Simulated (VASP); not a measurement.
# TeWO in VASP: settings compared, part 2 of 2

VASP 6.6.1. The steps go on from the part before.

## 3. Single point, r2SCAN

Contents of POSCAR:

```
TeWO
1.0
    3.2066881262      0.0000000000      0.0000000000
   -1.6033440631      2.7770733793      0.0000000000
    0.0000000000      0.0000000000     30.1707239296
W O Te
1 1 1
Direct
    0.0000000000      0.0000000000      0.3096627503
    0.3333333333      0.6666666667      0.3416916379
    0.6666666667      0.3333333333      0.2435528755
```

Contents of INCAR.step1:

```
SYSTEM = TeWO
ALGO = Normal ; DIPOL = 0.5 0.5 0.298
EDIFF = 1E-4 ; ENCUT = 520
GGA = PE ; IDIPOL = 3
ISMEAR = -1 ; LASPH = .True.
LCHARG = .False. ; LDIPOL = .True.
LREAL = .False. ; LWAVE = .True.
NBANDS = 20 ; NELM = 100
PREC = Accurate ; SIGMA = 0.02
```

Contents of INCAR.step2:

```
SYSTEM = TeWO
ALGO = Normal ; DIPOL = 0.5 0.5 0.298
EDIFF = 1E-6 ; ENCUT = 520
IDIPOL = 3 ; ISIF = 2
ISMEAR = -1 ; ISTART = 1
LASPH = .True. ; LCHARG = .False.
LDIPOL = .True. ; LMIXTAU = .True.
LREAL = .False. ; LWAVE = .False.
METAGGA = R2SCAN ; NBANDS = 20
NELM = 100 ; PREC = Accurate
SIGMA = 0.02
```

Contents of KPOINTS:

```
k-points
0
Gamma
  12 12 1
  0 0 0
```

Potentials or basis: VASP PAW PBE potentials, release 64 (W_sv, O, Te).

Started as:

```bash
> cat potpaw_PBE.64/W_sv/POTCAR potpaw_PBE.64/O/POTCAR potpaw_PBE.64/Te/POTCAR > POTCAR
> cp INCAR.step1 INCAR
> mpirun -np 1 vasp_std > vasp.out
> cp INCAR.step2 INCAR
> mpirun -np 1 vasp_std > vasp.out
```

OUTCAR:

```text
SYSTEM = TeWO
   EDIFF = 1E-6
   ENCUT = 520
   ISIF = 2
   ISMEAR = -1
   ISTART = 1
   LASPH = .True.
   LREAL = .False.
   METAGGA = R2SCAN
   NELM = 100
   PREC = Accurate

 ion  position               nearest neighbor table
   1  0.000  0.000  0.310-   2 2.09   2 2.09   2 2.09   3 2.72   3 2.72   3 2.72
   2  0.333  0.667  0.342-   1 2.09   1 2.09   1 2.09
   3  0.667  0.333  0.244-   1 2.72   1 2.72   1 2.72

  LATTYP: Found a hexagonal cell.
 ALAT       =     3.2066881262
 C/A-ratio  =     9.4086867017

[... 627 lines left out ...]
  Direction    XX          YY          ZZ          XY          YZ          ZX
  --------------------------------------------------------------------------------------
  -------------------------------------------------------------------------------------
  Total        0.3171828      0.3171828      0.1554589     -0.0000000      0.0000000     -0.0000000
  in kB        1.8914303      1.8914303      0.9270355     -0.0000000      0.0000000     -0.0000000
  external PRESSURE =       1.5699654 kB  Pullay stress =       0.0000000 kB

 VOLUME and BASIS-vectors are now :
 -----------------------------------------------------------------------------
  energy-cutoff  :      520.00
  volume of cell :      268.68
      direct lattice vectors                 reciprocal lattice vectors
     3.206688126  0.000000000  0.000000000     0.311848225  0.180045657  0.000000000
    -1.603344063  2.777073379  0.000000000     0.000000000  0.360091313  0.000000000
     0.000000000  0.000000000 30.170723930     0.000000000  0.000000000  0.033144713

 POSITION                                       TOTAL-FORCE (eV/Angst)
 -----------------------------------------------------------------------------------
      0.00000      0.00000      9.34275         0.000000     -0.000000     -0.099902
     -0.00000      1.85138     10.30908        -0.000000     -0.000000      0.130503
      1.60334      0.92569      7.34817        -0.000000      0.000000     -0.030601
 -----------------------------------------------------------------------------------
    total drift:                               -0.000001      0.000000     -0.001095

  FREE ENERGIE OF THE ION-ELECTRON SYSTEM (eV)
  ---------------------------------------------------
  free  energy   TOTEN  =       -84.1129977932 eV

  energy  without entropy=      -84.1124290249  energy(sigma->0) =      -84.11271341

 vacuum level on the upper side and lower side of the slab         3.425         1.683
```

OSZICAR.step1:

```text
N       E                     dE             d eps       ncg     rms          rms(c)
DAV:   1     0.189411895843E+03    0.18941E+03   -0.12837E+04   936   0.981E+02
DAV:   2    -0.303300482056E+01   -0.19244E+03   -0.18535E+03  1000   0.228E+02
DAV:   3    -0.245520319375E+02   -0.21519E+02   -0.21080E+02  1012   0.756E+01
DAV:   4    -0.251659643489E+02   -0.61393E+00   -0.60934E+00  1072   0.132E+01
DAV:   5    -0.251788588627E+02   -0.12895E-01   -0.12883E-01  1144   0.169E+00    0.244E+01
DAV:   6    -0.228702928492E+02    0.23086E+01   -0.17829E+01   904   0.286E+01    0.970E+00
DAV:   7    -0.226602823633E+02    0.21001E+00   -0.54777E+00   896   0.146E+01    0.635E+00
DAV:   8    -0.224614231941E+02    0.19886E+00   -0.10325E+00   964   0.715E+00    0.451E-01
DAV:   9    -0.224658298333E+02   -0.44066E-02   -0.71268E-02   960   0.164E+00    0.369E-01
DAV:  10    -0.224648947039E+02    0.93513E-03   -0.55829E-03   956   0.446E-01    0.277E-01
DAV:  11    -0.224647721361E+02    0.12257E-03   -0.15459E-03  1056   0.192E-01    0.170E-01
DAV:  12    -0.224645059891E+02    0.26615E-03   -0.68402E-04   968   0.171E-01    0.625E-02
DAV:  13    -0.224644936558E+02    0.12333E-04   -0.14764E-04   816   0.680E-02
   1 F= -.22464494E+02 E0= -.22464083E+02  d E =-.821069E-03
```

Run time: 15 min. Hardware: 1 thread of Oxide Virtual Turin-like, shared host; peak memory 0.42 GiB.

What came out:

```
Free energy            : -84.1130 eV
Largest force          : 0.131 eV/Å
Band gap on the k mesh : 0.06 eV
```

Forces in eV/Å, atoms in the order of the input:
```
W    0.000  0.000 -0.100
O    0.000  0.000  0.131
Te   0.000  0.000 -0.031
```

Levels at points of the mesh, in eV from the valence-band top:
| k point | band 9 | band 10 | band 11 | band 12 | band 13 | band 14 | band 15 | band 16 | band 17 | band 18 |
| --- | --- | --- | --- | --- | --- | --- | --- | --- | --- | --- |
| (0.00, 0.00, 0.00) | -6.58 | -5.05 | -0.52 | -0.52 | -0.03 | 0.91 | 0.91 | 2.64 | 3.64 | 4.03 |
| (0.50, 0.00, 0.00) | -6.05 | -5.38 | -4.13 | -1.63 | -1.05 | 0.80 | 1.78 | 3.27 | 3.86 | 4.55 |

Caveat: the PAW data sets were made with another functional, which shifts forces and pressure a little; spin-orbit coupling is left out, which moves the levels of the heavy elements.
